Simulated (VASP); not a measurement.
# B2C (P-3m1) in VASP: relaxation of cell and atoms with PBE

Aim: the relaxation of cell and atoms of B2C with PBE.

All numbers are computed with VASP 6.6.1; they aren't measurements. Logs are shortened: lines on timing, memory, paths and dates and some standing lists are left out, and cuts for length are marked.

**1. The cell of the first run**

It takes space group P-3m1 (No. 164, trigonal). The conventional cell has a = 2.722 Å, b = 2.722 Å, c = 4.367 Å, α = 90.00°, β = 90.00°, γ = 120.00°. B (site symmetry 3m) has 3 C at 1.91 Å within 2.5 Å. Within 2.5 Å of C (site symmetry -3m) lie 6 B at 1.91 Å.

The cell was generated, and may not be a known phase.

**2. Relaxation of cell and atoms, PBE**

INCAR

```
SYSTEM = B2C
PREC = Accurate ; ENCUT = 600
EDIFF = 1E-7 ; ISMEAR = 0
SIGMA = 0.2 ; LREAL = .FALSE.
LASPH = .TRUE. ; NELM = 120
ALGO = Normal ; ISIF = 3
LWAVE = .FALSE. ; LCHARG = .FALSE.
GGA = PE ; IBRION = 2
NSW = 36 ; EDIFFG = -0.08
GGA_COMPAT = .FALSE. ; NELMIN = 4
```

KPOINTS

```
Automatic mesh
0
G
  8 8 5
  0 0 0
```

POSCAR

```
B2C
1.0
    2.7215842400      0.0000000000      0.0000000000
   -1.3607921200      2.3569610900      0.0000000000
    0.0000000000      0.0000000000      4.3674533000
B C
2 1
Direct
    0.3333333300      0.6666666700      0.2521245200
    0.6666666700      0.3333333300      0.7478754800
    0.0000000000      0.0000000000      0.5000000000
```

Potentials or basis: VASP PAW PBE potentials, release 64 (B, C).

The run is started by

```sh
cat potpaw_PBE.64/B/POTCAR potpaw_PBE.64/C/POTCAR > POTCAR
mpirun -np 1 vasp_std > vasp.out
```

OUTCAR:

```text
SYSTEM = B2C
   PREC = Accurate
   ENCUT = 600
   EDIFF = 1E-7
   ISMEAR = 0
   LREAL = .FALSE.
   LASPH = .TRUE.
   NELM = 120
   ISIF = 3
   GGA = PE
   IBRION = 2
   NSW = 36
   EDIFFG = -0.08
   NELMIN = 4

 ion  position               nearest neighbor table
   1  0.333  0.667  0.252-   3 1.91   3 1.91   3 1.91
   2  0.667  0.333  0.748-   3 1.91   3 1.91   3 1.91
   3  0.000  0.000  0.500-   1 1.91   2 1.91   1 1.91   2 1.91   2 1.91   1 1.91

  LATTYP: Found a hexagonal cell.
 ALAT       =     2.7215842400
 C/A-ratio  =     1.6047466897

  Lattice vectors:

 A1 = (   2.7215842400,   0.0000000000,   0.0000000000)
 A2 = (  -1.3607921200,   2.3569610900,   0.0000000000)
 A3 = (   0.0000000000,   0.0000000000,   4.3674533000)

Analysis of symmetry for initial positions (statically):
=====================================================================
 Subroutine PRICEL returns:
 Original cell was already a primitive cell.

 Routine SETGRP: Setting up the symmetry group for a
 hexagonal supercell.

 Subroutine GETGRP returns: Found 12 space group operations
 (whereof 12 operations were pure point group operations)
 out of a pool of 24 trial point group operations.

The static configuration has the point symmetry D_3d.

Analysis of symmetry for dynamics (positions and initial velocities):
=====================================================================
 Subroutine PRICEL returns:
 Original cell was already a primitive cell.

 Routine SETGRP: Setting up the symmetry group for a
 hexagonal supercell.

 Subroutine GETGRP returns: Found 12 space group operations
 (whereof 12 operations were pure point group operations)
 out of a pool of 24 trial point group operations.

The dynamic configuration has the point symmetry D_3d.

 Subroutine INISYM returns: Found 12 space group operations
 (whereof 12 operations are pure point group operations),
 and found     1 'primitive' translations

----------------------------------------------------------------------------------------

                                     Primitive cell

  volume of cell :      28.0158

  direct lattice vectors                    reciprocal lattice vectors
     2.721584240  0.000000000  0.000000000     0.367433051  0.212137571  0.000000000
    -1.360792120  2.356961090  0.000000000     0.000000000  0.424275142  0.000000000
     0.000000000  0.000000000  4.367453300     0.000000000  0.000000000  0.228966386

  length of vectors
     2.721584240  2.721584240  4.367453300     0.424275141  0.424275142  0.228966386

  position of ions in fractional coordinates (direct lattice)
     0.333333330  0.666666670  0.252124520
     0.666666670  0.333333330  0.747875480
     0.000000000  0.000000000  0.500000000

  ion indices of the primitive-cell ions
   primitive index   ion index
                 1           1
                 2           2
                 3           3

----------------------------------------------------------------------------------------

 KPOINTS: Automatic mesh

Automatic generation of k-mesh.
 Grid dimensions read from file:
 generate k-points for:    8    8    5

 Generating k-lattice:

  Cartesian coordinates                     Fractional coordinates (reciprocal lattice)
     0.045929131  0.026517196  0.000000000     0.125000000  0.000000000  0.000000000
     0.000000000  0.053034393  0.000000000     0.000000000  0.125000000  0.000000000
     0.000000000  0.000000000  0.045793277     0.000000000  0.000000000  0.200000000

  Length of vectors
     0.053034393  0.053034393  0.045793277

  Shift w.r.t. Gamma in fractional coordinates (k-lattice)
     0.000000000  0.000000000  0.000000000

 Subroutine IBZKPT returns following result:
 ===========================================

 Found     40 irreducible k-points:

 Following reciprocal coordinates:
            Coordinates               Weight
  0.000000  0.000000  0.000000      1.000000
  0.125000  0.000000  0.000000      6.000000
  0.250000  0.000000  0.000000      6.000000
  0.375000  0.000000  0.000000      6.000000
  0.500000  0.000000  0.000000      3.000000
  0.125000  0.125000  0.000000      6.000000
[... 16 lines left out ...]
 -0.125000  0.500000  0.200000     12.000000
  0.250000  0.250000  0.200000     12.000000
 [... further k-points ...]
   k-points           NKPTS =     40   k-points in BZ     NKDIM =     40   number of bands    NBANDS=      9
   number of dos      NEDOS =    301   number of ions     NIONS =      3
   total plane-waves  NPLWV =  20736
   dimension x,y,z NGX =    24 NGY =   24 NGZ =   36
   dimension x,y,z NGXF=    48 NGYF=   48 NGZF=   72
   ions per type =               2   1
   NGX,Y,Z   is equivalent  to a cutoff of  14.66, 14.66, 13.70 a.u.
   NGXF,Y,Z  is equivalent  to a cutoff of  29.32, 29.32, 27.41 a.u.
 SYSTEM =  B2C
   PREC   = accura    normal or accurate (medium, high low for compatibility)
   ISTART =      0    job   : 0-new  1-cont  2-samecut
   ICHARG =      2    charge: 1-file 2-atom 10-const
   ISPIN  =      1    spin polarized calculation?
   LNONCOLLINEAR =      F non collinear calculations
   LSORBIT =      F    spin-orbit coupling
   LASPH  =      T    aspherical Exc in radial PAW
   ENCUT  =  600.0 eV  44.10 Ry    6.64 a.u.   5.44  5.44  8.72*2*pi/ulx,y,z
   NELM   =    120;   NELMIN=  4; NELMDL= -5     # of ELM steps
   EDIFF  = 0.1E-06   stopping-criterion for ELM
   LREAL  =      F    real-space projection
   EDIFFG = -.8E-01   stopping-criterion for IOM
   NSW    =     36    number of steps for IOM
   IBRION =      2    ionic relax: 0-MD 1-quasi-New 2-CG
   NFREE  =      1    steps in history (QN), initial steepest desc. (CG)
   ISIF   =      3    stress and relaxation
   ISYM   =      2    0-nonsym 1-usesym 2-fastsym
   POTIM  = 0.5000    time-step for ionic-motion
   TEBEG  =    0.0;   TEEND  =   0.0 temperature during run
   PSTRESS=    0.0 pullay stress
   NELECT =      10.0000    total number of electrons
   NUPDOWN=      -1.0000    fix difference up-down
   EMIN   =  10.00;   EMAX   =-10.00  energy-range for DOS
   EFERMI =   0.00;   METHOD = LEGACY
   ISMEAR =     0;   SIGMA  =   0.20  broadening in eV -4-tet -1-fermi 0-gaus
   EFERMI_NEDOS =   21; number of points for ismear=-14 and -15
   IALGO  =     38    algorithm
   IMIX   =      4    mixing-type and parameters
     AMIX     =   0.40;   BMIX     =  1.00
     AMIX_MAG =   1.60;   BMIX_MAG =  1.00
  volume/ion in A,a.u.               =       9.34        63.02
  Fermi-wavevector in a.u.,A,eV,Ry     =   1.161290  2.194520 18.348741  1.348594
  Thomas-Fermi vector in A             =   2.297864
   LORBIT       =      0    0 simple, 1 ext, 2 COOP (PROOUT), +10 PAW based schemes
   GGA     = PE    functional components
   LHFCALC =     F    Hartree Fock is set to
   AEXX    =    0.0000 exact exchange contribution
   IVDW    =     0    specifies the selected vdW correction
   LEPSILON=     F    determine dielectric tensor
   LRPA    =     F    only Hartree local field effects (RPA)
 conjugate gradient relaxation of ions
 non-spin polarized calculation
 Gauss-broadening in eV      SIGMA  =   0.20
  energy-cutoff  :      600.00
  volume of cell :       28.02
 maximum number of plane-waves:       959
 NGX is ok and might be reduce to    24

--------------------------------------- Ionic step        1  -------------------------------------------

 number of electron      10.0000001 magnetization

 Free energy of the ion-electron system (eV)
  ---------------------------------------------------
  ext. energy  EPLUGINS =         0.00000000
  ---------------------------------------------------
  free energy    TOTEN  =       -17.00081591 eV

  energy without entropy =      -16.98821384  energy(sigma->0) =      -16.99451487

------------------------ aborting loop because EDIFF is reached ----------------------------------------

  FORCE on cell =-STRESS in cart. coord.  units (eV):
  Direction    XX          YY          ZZ          XY          YZ          ZX
  --------------------------------------------------------------------------------------
  -------------------------------------------------------------------------------------
  Total       -4.8925705     -4.8925705    -13.8680293      0.0000000     -0.0000000      0.0000000
  in kB     -279.7983918   -279.7983918   -793.0907195      0.0000000     -0.0000000      0.0000000
  external PRESSURE =    -450.8958344 kB  Pullay stress =       0.0000000 kB
[... 281 lines left out ...]
  energy  without entropy=      -19.7117805634  energy(sigma->0) =      -19.71478092

--------------------------------------- Ionic step        9  -------------------------------------------

 number of electron      10.0000000 magnetization

 Free energy of the ion-electron system (eV)
  ---------------------------------------------------
  ext. energy  EPLUGINS =         0.00000000
  ---------------------------------------------------
  free energy    TOTEN  =       -19.71957721 eV

  energy without entropy =      -19.71358069  energy(sigma->0) =      -19.71657895

 E-fermi :   8.7409     XC(G=0): -12.7165

 val. band max:        8.6647164812   @ k =   0.0000   0.2500   0.4000
 cond. band min:       8.9285621540   @ k =   0.2500   0.0000   0.4000
 fundamental gap:      0.2638456729
 Fermi energy:         8.7408565793

 k-point     1 :       0.0000    0.0000    0.0000
  band No.  band energies     occupation
      1     -10.7043      2.00000
      2       2.1343      2.00000
      3       2.1692      2.00000
      4       7.9481      2.00000
      5       7.9481      2.00000
      6      12.2799      0.00000
      7      12.2799      0.00000
      8      19.3185      0.00000
      9      20.1948      0.00000
[... 265 lines left out ...]
 k-point    24 :       0.2500    0.2500    0.2000
  band No.  band energies     occupation
      1      -6.1139      2.00000
      2      -0.8047      2.00000
      3       0.2543      2.00000
      4       2.6737      2.00000
      5       7.1237      2.00000
      6       9.7120      0.00000
      7      13.6251      0.00000
      8      16.4938      0.00000
      9      18.0500      0.00000

 [... further k-points ...]

------------------------ aborting loop because EDIFF is reached ----------------------------------------

  FORCE on cell =-STRESS in cart. coord.  units (eV):
  Direction    XX          YY          ZZ          XY          YZ          ZX
  --------------------------------------------------------------------------------------
  -------------------------------------------------------------------------------------
  Total        0.0086089      0.0086089     -0.0329770      0.0000000      0.0000000     -0.0000000
  in kB        0.7345943      0.7345943     -2.8139137      0.0000000      0.0000000     -0.0000000
  external PRESSURE =      -0.4482417 kB  Pullay stress =       0.0000000 kB
[... 18 lines left out ...]
  FREE ENERGIE OF THE ION-ELECTRON SYSTEM (eV)
  ---------------------------------------------------
  free  energy   TOTEN  =       -19.7195772113 eV

  energy  without entropy=      -19.7135806853  energy(sigma->0) =      -19.71657895

 reached required accuracy - stopping structural energy minimisation
```

It took 52 s on 1 thread of Intel Xeon 8481C, shared host; peak memory 0.16 GiB.

What came out:

```yaml
Free_energy: -19.7196 eV
Relaxed_volume: 6.26 Å³/atom
Relaxed_cell: a = 2.577 Å, b = 2.577 Å, c = 3.264 Å, α = 90.00°, β = 90.00°, γ = 120.00°
Space_group_after_relaxing_to_0.1_Å: P-3m1 (No. 164)
Energy_gained_by_relaxing: 906.3 meV/atom
Ionic_steps: 9
Pressure_after_relaxing: 0.0 GPa
Largest_force_after_relaxing: 0.010 eV/Å
Band_gap_on_the_k_mesh: zero (bands 5 and 6 overlap by 3.53 eV)
```

Forces in eV/Å, atoms in the order of the input:
```
B    0.000  0.000  0.010
B    0.000  0.000 -0.010
C    0.000  0.000  0.000
```

Step by step:
| step | energy change (eV) | largest force (eV/Å) | pressure (GPa) | volume (Å³) |
| --- | --- | --- | --- | --- |
| 1 | 0.0000 | 2.7476 | -45.09 | 28.02 |
| 2 | -2.3822 | 2.2805 | 24.19 | 18.48 |
| 3 | -2.4508 | 1.0431 | 5.61 | 19.58 |
| 4 | -2.6490 | 0.9944 | -5.68 | 19.40 |
| 5 | -2.6593 | 1.0241 | -4.17 | 19.44 |
| 6 | -2.7155 | 0.1441 | -3.65 | 18.98 |
| 7 | -2.7157 | 0.0840 | -3.71 | 19.00 |
| 8 | -2.7170 | 0.0489 | 2.86 | 18.61 |
| 9 | -2.7188 | 0.0097 | -0.04 | 18.78 |

Final structure:
```
B C
1.0
     2.57736    0.00000    0.00000
    -1.28868    2.23206    0.00000
     0.00000    0.00000    3.26386
B C
2 1
Direct
  0.33333 0.66667 0.25403
  0.66667 0.33333 0.74597
  0.00000 0.00000 0.50000
```

Caveat: the volume moved by over 15 % at a fixed basis, so the end points are rough.

The gap in the log of VASP goes by the Fermi energy; the results here count the filled bands.